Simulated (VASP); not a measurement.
# AlCu (Pm-3m) in VASP: single point with LDA

Aim: the single point of AlCu with LDA.

Everything below comes from runs of VASP 6.6.1. Logs are shortened: lines on timing, memory, paths and dates and some standing lists are left out, and cuts for length are marked.

## 1. The cell of the first run

Symmetry: Pm-3m, No. 221, cubic system. Conventional cell: a = 2.998 Å, b = 2.998 Å, c = 2.998 Å, α = 90.00°, β = 90.00°, γ = 90.00°. Al (site symmetry m-3m) has 8 Cu at 2.60 Å and 6 Al at 3.00 Å within 3.4 Å. Within 3.4 Å of Cu (site symmetry m-3m) lie 8 Al at 2.60 Å and 6 Cu at 3.00 Å.

## 2. Single point, LDA

INCAR reads:

```
ALGO = Normal ; EDIFF = 1E-6
ENCUT = 600 ; GGA = CA
GGA_COMPAT = F ; ISIF = 2
ISMEAR = 1 ; LASPH = T
LCHARG = F ; LREAL = F
LWAVE = F ; NBANDS = 14
NELM = 120 ; PREC = Accurate
SIGMA = 0.1
```

KPOINTS reads:

```
k-points
0
Gamma
  15 15 15
```

POSCAR reads:

```
AlCu
1.0
    2.9975090000      0.0000000000      0.0000000000
    0.0000000000      2.9975090000      0.0000000000
    0.0000000000      0.0000000000      2.9975090000
Al Cu
1 1
Direct
    0.0000000000      0.0000000000      0.0000000000
    0.5000000000      0.5000000000      0.5000000000
```

Potentials or basis: VASP PAW LDA potentials, release 64 (Al, Cu).

Command:

```bash
> cat potpaw_LDA.64/Al/POTCAR potpaw_LDA.64/Cu/POTCAR > POTCAR
> mpirun -np 1 vasp_std > vasp.out
```

OUTCAR:

```text
EDIFF = 1E-6
   ENCUT = 600
   GGA = CA
   ISIF = 2
   ISMEAR = 1
   LASPH = T
   LREAL = F
   NELM = 120
   PREC = Accurate

 ion  position               nearest neighbor table
   1  0.000  0.000  0.000-   2 2.60   2 2.60   2 2.60   2 2.60   2 2.60   2 2.60   2 2.60   2 2.60

   2  0.500  0.500  0.500-   1 2.60   1 2.60   1 2.60   1 2.60   1 2.60   1 2.60   1 2.60   1 2.60

  LATTYP: Found a simple cubic cell.
 ALAT       =     2.9975090000

  Lattice vectors:

 A1 = (   2.9975090000,   0.0000000000,   0.0000000000)
 A2 = (   0.0000000000,   2.9975090000,   0.0000000000)
 A3 = (   0.0000000000,   0.0000000000,   2.9975090000)

Analysis of symmetry for initial positions (statically):
=====================================================================
 Subroutine PRICEL returns:
 Original cell was already a primitive cell.

 Routine SETGRP: Setting up the symmetry group for a
 simple cubic supercell.

 Subroutine GETGRP returns: Found 48 space group operations
 (whereof 48 operations were pure point group operations)
 out of a pool of 48 trial point group operations.

The static configuration has the point symmetry O_h .

Analysis of symmetry for dynamics (positions and initial velocities):
=====================================================================
 Subroutine PRICEL returns:
 Original cell was already a primitive cell.

 Routine SETGRP: Setting up the symmetry group for a
 simple cubic supercell.

 Subroutine GETGRP returns: Found 48 space group operations
 (whereof 48 operations were pure point group operations)
 out of a pool of 48 trial point group operations.

The dynamic configuration has the point symmetry O_h .

 Subroutine INISYM returns: Found 48 space group operations
 (whereof 48 operations are pure point group operations),
 and found     1 'primitive' translations

----------------------------------------------------------------------------------------

                                     Primitive cell

  volume of cell :      26.9328

  direct lattice vectors                    reciprocal lattice vectors
     2.997509000  0.000000000  0.000000000     0.333610341  0.000000000  0.000000000
     0.000000000  2.997509000  0.000000000     0.000000000  0.333610341  0.000000000
     0.000000000  0.000000000  2.997509000     0.000000000  0.000000000  0.333610341

  length of vectors
     2.997509000  2.997509000  2.997509000     0.333610341  0.333610341  0.333610341

  position of ions in fractional coordinates (direct lattice)
     0.000000000  0.000000000  0.000000000
     0.500000000  0.500000000  0.500000000

  ion indices of the primitive-cell ions
   primitive index   ion index
                 1           1
                 2           2

----------------------------------------------------------------------------------------

 KPOINTS: k-points

Automatic generation of k-mesh.
 Grid dimensions read from file:
 generate k-points for:   15   15   15

 Generating k-lattice:

  Cartesian coordinates                     Fractional coordinates (reciprocal lattice)
     0.022240689  0.000000000  0.000000000     0.066666667  0.000000000  0.000000000
     0.000000000  0.022240689  0.000000000     0.000000000  0.066666667  0.000000000
     0.000000000  0.000000000  0.022240689     0.000000000  0.000000000  0.066666667

  Length of vectors
     0.022240689  0.022240689  0.022240689

  Shift w.r.t. Gamma in fractional coordinates (k-lattice)
     0.000000000  0.000000000  0.000000000

 Subroutine IBZKPT returns following result:
 ===========================================

 Found    120 irreducible k-points:

 Following reciprocal coordinates:
            Coordinates               Weight
  0.000000  0.000000  0.000000      1.000000
  0.066667  0.000000  0.000000      6.000000
  0.133333  0.000000  0.000000      6.000000
  0.200000  0.000000  0.000000      6.000000
  0.266667  0.000000  0.000000      6.000000
  0.333333  0.000000  0.000000      6.000000
[... 16 lines left out ...]
  0.266667  0.200000  0.000000     24.000000
  0.333333  0.200000  0.000000     24.000000
 [... further k-points ...]
   k-points           NKPTS =    120   k-points in BZ     NKDIM =    120   number of bands    NBANDS=     14
   number of dos      NEDOS =    301   number of ions     NIONS =      2
   total plane-waves  NPLWV =  13824
   dimension x,y,z NGX =    24 NGY =   24 NGZ =   24
   dimension x,y,z NGXF=    48 NGYF=   48 NGZF=   48
   ions per type =               1   1
   NGX,Y,Z   is equivalent  to a cutoff of  13.31, 13.31, 13.31 a.u.
   NGXF,Y,Z  is equivalent  to a cutoff of  26.62, 26.62, 26.62 a.u.
 SYSTEM =  unknown system
   PREC   = accura    normal or accurate (medium, high low for compatibility)
   ISTART =      0    job   : 0-new  1-cont  2-samecut
   ICHARG =      2    charge: 1-file 2-atom 10-const
   ISPIN  =      1    spin polarized calculation?
   LNONCOLLINEAR =      F non collinear calculations
   LSORBIT =      F    spin-orbit coupling
   LASPH  =      T    aspherical Exc in radial PAW
   ENCUT  =  600.0 eV  44.10 Ry    6.64 a.u.   5.99  5.99  5.99*2*pi/ulx,y,z
   NELM   =    120;   NELMIN=  2; NELMDL= -5     # of ELM steps
   EDIFF  = 0.1E-05   stopping-criterion for ELM
   LREAL  =      F    real-space projection
   EDIFFG = 0.1E-04   stopping-criterion for IOM
   NSW    =      0    number of steps for IOM
   IBRION =     -1    ionic relax: 0-MD 1-quasi-New 2-CG
   NFREE  =      0    steps in history (QN), initial steepest desc. (CG)
   ISIF   =      2    stress and relaxation
   ISYM   =      2    0-nonsym 1-usesym 2-fastsym
   POTIM  = 0.5000    time-step for ionic-motion
   TEBEG  =    0.0;   TEEND  =   0.0 temperature during run
   PSTRESS=    0.0 pullay stress
   NELECT =      14.0000    total number of electrons
   NUPDOWN=      -1.0000    fix difference up-down
   EMIN   =  10.00;   EMAX   =-10.00  energy-range for DOS
   EFERMI =   0.00;   METHOD = LEGACY
   ISMEAR =     1;   SIGMA  =   0.10  broadening in eV -4-tet -1-fermi 0-gaus
   EFERMI_NEDOS =   21; number of points for ismear=-14 and -15
   IALGO  =     38    algorithm
   IMIX   =      4    mixing-type and parameters
     AMIX     =   0.40;   BMIX     =  1.00
     AMIX_MAG =   1.60;   BMIX_MAG =  1.00
  volume/ion in A,a.u.               =      13.47        90.88
  Fermi-wavevector in a.u.,A,eV,Ry     =   1.316306  2.487459 23.574307  1.732663
  Thomas-Fermi vector in A             =   2.446428
   LORBIT       =      0    0 simple, 1 ext, 2 COOP (PROOUT), +10 PAW based schemes
   GGA     = CA    functional components
   LHFCALC =     F    Hartree Fock is set to
   AEXX    =    0.0000 exact exchange contribution
   IVDW    =     0    specifies the selected vdW correction
   LEPSILON=     F    determine dielectric tensor
   LRPA    =     F    only Hartree local field effects (RPA)
 non-spin polarized calculation
 Methfessel and Paxton  Order N= 1 SIGMA  =   0.10
  energy-cutoff  :      600.00
  volume of cell :       26.93
 maximum number of plane-waves:       922
 NGX is ok and might be reduce to    24

 number of electron      14.0000020 magnetization

 Free energy of the ion-electron system (eV)
  ---------------------------------------------------
  ext. energy  EPLUGINS =         0.00000000
  ---------------------------------------------------
  free energy    TOTEN  =        -9.16879940 eV

  energy without entropy =       -9.16885185  energy(sigma->0) =       -9.16881688

 E-fermi :   8.8404     XC(G=0): -11.7457

 val. band max:        8.8312743196   @ k =   0.4667   0.4667   0.0000
 cond. band min:       8.8595225940   @ k =   0.3333   0.3333   0.1333
 fundamental gap:      0.0282482744
 Fermi energy:         8.8404089595

 k-point     1 :       0.0000    0.0000    0.0000
  band No.  band energies     occupation
      1      -2.5973      2.00000
      2       3.9239      2.00000
      3       3.9239      2.00000
      4       4.9137      2.00000
      5       4.9137      2.00000
      6       4.9137      2.00000
      7      12.6431      0.00000
      8      12.6431      0.00000
      9      12.6431      0.00000
     10      15.2455      0.00000
     11      15.2455      0.00000
     12      18.6468      0.00000
     13      27.1268      0.00000
     14      27.1268      0.00000

 k-point     2 :       0.0667    0.0000    0.0000
  band No.  band energies     occupation
      1      -2.5222      2.00000
      2       3.9282      2.00000
      3       3.9347      2.00000
      4       4.8930      2.00000
      5       4.8930      2.00000
      6       4.9160      2.00000
      7      11.7580      0.00000
      8      12.7337      0.00000
      9      12.7337      0.00000
     10      15.2721      0.00000
     11      15.9793      0.00000
     12      18.9767      0.00000
     13      26.1505      0.00000
     14      26.1505      0.00000

 k-point     3 :       0.1333    0.0000    0.0000
  band No.  band energies     occupation
      1      -2.2978      2.00000
      2       3.9324      2.00000
      3       3.9657      2.00000
      4       4.8356      2.00000
      5       4.8356      2.00000
      6       4.9224      2.00000
      7      10.2441     -0.00000
      8      13.0008      0.00000
      9      13.0008      0.00000
     10      15.3511      0.00000
     11      16.9173      0.00000
     12      20.0917      0.00000
     13      24.5753      0.00000
     14      24.5753      0.00000
[... 324 lines left out ...]
 k-point    23 :       0.2667    0.2000    0.0000
  band No.  band energies     occupation
      1      -0.7685      2.00000
      2       3.8852      2.00000
      3       4.1256      2.00000
      4       4.5187      2.00000
      5       4.6895      2.00000
      6       4.8015      2.00000
      7       7.8923      2.00000
      8      10.0529     -0.00000
      9      14.7567      0.00000
     10      16.3754      0.00000
     11      18.1859      0.00000
     12      21.9265      0.00000
     13      21.9331      0.00000
     14      24.0050      0.00000

 k-point    24 :       0.3333    0.2000    0.0000
  band No.  band energies     occupation
      1      -0.1393      2.00000
      2       3.5919      2.00000
      3       4.1970      2.00000
      4       4.5173      2.00000
      5       4.6137      2.00000
      6       4.8134      2.00000
      7       6.8024      2.00000
      8      10.6360     -0.00000
      9      15.4517      0.00000
     10      15.4643      0.00000
     11      18.1152      0.00000
     12      20.6220      0.00000
     13      22.2631      0.00000
     14      23.6672      0.00000

 [... further k-points ...]

------------------------ aborting loop because EDIFF is reached ----------------------------------------

  FORCE on cell =-STRESS in cart. coord.  units (eV):
  Direction    XX          YY          ZZ          XY          YZ          ZX
  --------------------------------------------------------------------------------------
  -------------------------------------------------------------------------------------
  Total       -1.2723248     -1.2723248     -1.2723248      0.0000000      0.0000000      0.0000000
  in kB      -75.6880104    -75.6880104    -75.6880104      0.0000000      0.0000000      0.0000000
  external PRESSURE =     -75.6880104 kB  Pullay stress =       0.0000000 kB

 VOLUME and BASIS-vectors are now :
 -----------------------------------------------------------------------------
  energy-cutoff  :      600.00
  volume of cell :       26.93
      direct lattice vectors                 reciprocal lattice vectors
     2.997509000  0.000000000  0.000000000     0.333610341  0.000000000  0.000000000
     0.000000000  2.997509000  0.000000000     0.000000000  0.333610341  0.000000000
     0.000000000  0.000000000  2.997509000     0.000000000  0.000000000  0.333610341

 POSITION                                       TOTAL-FORCE (eV/Angst)
 -----------------------------------------------------------------------------------
      0.00000      0.00000      0.00000         0.000000      0.000000      0.000000
      1.49875      1.49875      1.49875         0.000000      0.000000      0.000000
 -----------------------------------------------------------------------------------
    total drift:                                0.000000      0.000000     -0.000000

  FREE ENERGIE OF THE ION-ELECTRON SYSTEM (eV)
  ---------------------------------------------------
  free  energy   TOTEN  =        -9.1687993952 eV

  energy  without entropy=       -9.1688518515  energy(sigma->0) =       -9.16881688
```

Run time: 38 s. Hardware: 1 thread of Intel Xeon 8481C, shared host; peak memory 0.17 GiB.

What came out:

- Free energy: -9.1688 eV
- Pressure: -7.6 GPa
- Band gap on the k mesh: zero (bands 7 and 8 overlap by 4.51 eV)

Caveat: the cell stands under tension.

The gap in the log of VASP goes by the Fermi energy; the results here count the filled bands.